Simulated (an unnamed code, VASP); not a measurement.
**TiO2 in VASP and in the unnamed code**

POSCAR

```
TiO2
1.0
   -1.8503390349      1.8503390349      4.6938978958
    1.8503390349     -1.8503390349      4.6938978958
    1.8503390349      1.8503390349     -4.6938978958
Ti O
2 4
Direct
    0.7500000000      0.2500000000      0.5000000000
    0.0000000000      0.0000000000      0.0000000000
    0.5427139634      0.0427139634      0.5000000000
    0.7927139634      0.7927139634      0.0000000000
    0.2072860366      0.2072860366      0.0000000000
    0.9572860366      0.4572860366      0.5000000000
```

INCAR.step1

```
SYSTEM = TiO2
PREC = Accurate
ENCUT = 520
ISMEAR = 0
SIGMA = 0.01
LREAL = .False.
LASPH = .True.
NELM = 60
NBANDS = 33
GGA = PE
ALGO = Normal
EDIFF = 1E-4
LWAVE = .True.
LCHARG = .False.
```

Contents of INCAR.step2:

```
SYSTEM = TiO2
PREC = Accurate
ENCUT = 520
EDIFF = 1E-6
ISMEAR = 0
SIGMA = 0.01
LREAL = .False.
LASPH = .True.
NELM = 60
ALGO = Normal
ISIF = 2
LWAVE = .False.
LCHARG = .False.
METAGGA = R2SCAN
LMIXTAU = .True.
NBANDS = 33
ISTART = 1
```

The input KPOINTS:

```
regular mesh
0
Gamma
  8 8 8
  0 0 0
```

Input for the unnamed code:

```yaml
crystal:
  lattice:
    - [-1.8503390349, 1.8503390349, 4.6938978958]
    - [1.8503390349, -1.8503390349, 4.6938978958]
    - [1.8503390349, 1.8503390349, -4.6938978958]
  atoms:
    - { symbol: Ti, position: [0.75, 0.25, 0.5] }
    - { symbol: Ti, position: [0.0, 0.0, 0.0] }
    - { symbol: O, position: [0.5427139634, 0.0427139634, 0.5] }
    - { symbol: O, position: [0.7927139634, 0.7927139634, 0.0] }
    - { symbol: O, position: [0.2072860366, 0.2072860366, 0.0] }
    - { symbol: O, position: [0.9572860366, 0.4572860366, 0.5] }
kpoints:
  mp_grid: { grid: [8, 8, 8] }
hamiltonian:
  xc: r2scan
scf:
  occupations: { method: fixed }
  n_extra_bands: 5
output:
  forces: true
  stress: true
  eigenvalues: true
```

Alike in both runs: task single point; functional r2SCAN; k mesh 8 × 8 × 8; no spin polarisation.

|  | VASP | unnamed code |
| --- | --- | --- |
| version | VASP 6.6.1 | unnamed code |
| potentials or method | VASP PAW PBE potentials, release 64 (Ti_sv, O) | plane waves, PAW |
| plane-wave cutoff (eV) | 520 | 500 |
| occupations | gaussian, width 0.01 eV | fixed |
| valence electrons in the cell | 48 | 48 |

|  | VASP | unnamed code | unnamed code less VASP |
| --- | --- | --- | --- |
| gap on the k mesh at the Fermi level (eV) | 2.76 | 2.74 | -0.019 |
| pressure (GPa) | 17.5 | 16.1 | -1.46 |
| traceless stress, the component that is largest in VASP (GPa) | 0.38 | 0.50 | +0.119 |
| rms of the force components (eV/Å) | 0.199 | 0.185 | -0.0138 |

VASP's potentials were made for PBE, not for r2SCAN. Atom by atom the forces differ by 0.014 eV/Å (rms over components).

Cost of the runs:

|  | VASP | unnamed code |
| --- | --- | --- |
| wall time | not given | 10 s |
| run on | 1 core | 2 threads |
| processor | Intel Xeon 6975P-C (Granite Rapids) | Arm Neoverse V1 |
| launch command | `mpirun -np 1 vasp_std > vasp.out` | `dft run input.yaml --threads 2 --pin off --max-ram 3686MiB --backend cpu --events-out ev --progress --plain --runs-dir out` |

Each time is that of a single run on a host shared with other jobs, which can slow it. A time includes anything else that the run computed. The unnamed code was a development build.
